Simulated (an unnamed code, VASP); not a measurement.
Ca5SiN2: VASP beside the unnamed code

Contents of INCAR:

```
PREC = Accurate ; ENCUT = 600
EDIFF = 1E-7 ; ISMEAR = 0
SIGMA = 0.15 ; LREAL = False
LASPH = True ; NELM = 80
ALGO = Normal ; ISIF = 3
LWAVE = False ; LCHARG = False
GGA = PE ; IBRION = 2
NSW = 36 ; EDIFFG = -0.08
```

Contents of KPOINTS:

```
Automatic mesh
0
Gamma
  3 3 3
```

POSCAR

```
Ca5SiN2
1.0
    2.3750000000     -6.7000000000      0.0000000000
    2.3750000000      6.7000000000      0.0000000000
    0.0000000000      0.0000000000      4.7000000000
Ca Si N
5 1 2
Direct
    0.0000000000      0.0000000000      0.0000000000
    0.3350000000      0.6650000000      0.0000000000
    0.6650000000      0.3350000000      0.0000000000
    0.1650000000      0.8350000000      0.5000000000
    0.8350000000      0.1650000000      0.5000000000
    0.5000000000      0.5000000000      0.5000000000
    0.8350000000      0.1650000000      0.0000000000
    0.1650000000      0.8350000000      0.0000000000
```

Input for the unnamed code:

```yaml
crystal:
  lattice:
    - [2.375, -6.7, 0.0]
    - [2.375, 6.7, 0.0]
    - [0.0, 0.0, 4.7]
  atoms:
    - { symbol: Ca, position: [0.0, 0.0, 0.0] }
    - { symbol: Ca, position: [0.335, 0.665, 0.0] }
    - { symbol: Ca, position: [0.665, 0.335, 0.0] }
    - { symbol: Ca, position: [0.165, 0.835, 0.5] }
    - { symbol: Ca, position: [0.835, 0.165, 0.5] }
    - { symbol: Si, position: [0.5, 0.5, 0.5] }
    - { symbol: "N", position: [0.835, 0.165, 0.0] }
    - { symbol: "N", position: [0.165, 0.835, 0.0] }
basis:
  ecutwfc: 420
kpoints:
  mp_grid: { grid: [3, 3, 3] }
hamiltonian:
  xc: pbe
scf:
  occupations: { method: gaussian, width: 0.15 }
  lower_state_search: "off"
output:
  forces: true
  stress: true
  eigenvalues: true
relax:
  adjacent_minimum: "off"
  f_tol: 0.08
  max_steps: 16
  cell: { stress_tol: 0.8 }
```

Change from the starting cell: built by hand: sheared layered antiperovskite (Cmmm, No. 65).

Alike in both runs: task relaxation of cell and atoms; functional PBE; k mesh 3 × 3 × 3; occupations gaussian, width 0.15 eV; no spin polarisation.

|  | VASP | unnamed code |
| --- | --- | --- |
| version | VASP 6.6.1 | unnamed code |
| potentials or method | VASP PAW PBE potentials, release 64 (Ca_sv, Si, N), cutoff 600 eV | scalar-relativistic, plane waves, PAW |
| valence electrons in the cell | 64 | 64 |

VASP gave:

* gap on the k mesh at the Fermi level, each at its own relaxed structure (eV): none
* relaxed volume (Å³/atom): 22.05
* relaxed length of the cell vector where the two differ most in proportion (Å): 7.743

Question: Estimate the unnamed code's values.

Answer: gap on the k mesh at the Fermi level, each at its own relaxed structure (eV): none; relaxed volume (Å³/atom): 21.71; relaxed length of the cell vector where the two differ most in proportion (Å): 7.681.

A gap of «none» marks a metal or a gap that the smearing closes.

The k mesh is coarse, so the values compare programs but aren't converged. Noted on VASP's run: the volume moved by over 15 %.

Time and hardware:

- unnamed code: 21 s of wall time on 1 thread of an Arm Neoverse V2, started by `dft run input.yaml --threads 1 --pin off --max-ram 2560MiB --backend cpu --events-out ev --progress --plain --runs-dir out`.

Each time is that of a single run on a host shared with other jobs, which can slow it. The unnamed code's time covers its whole relaxation, of 6 steps. The unnamed code was a development build. These times show the scale of the cost.
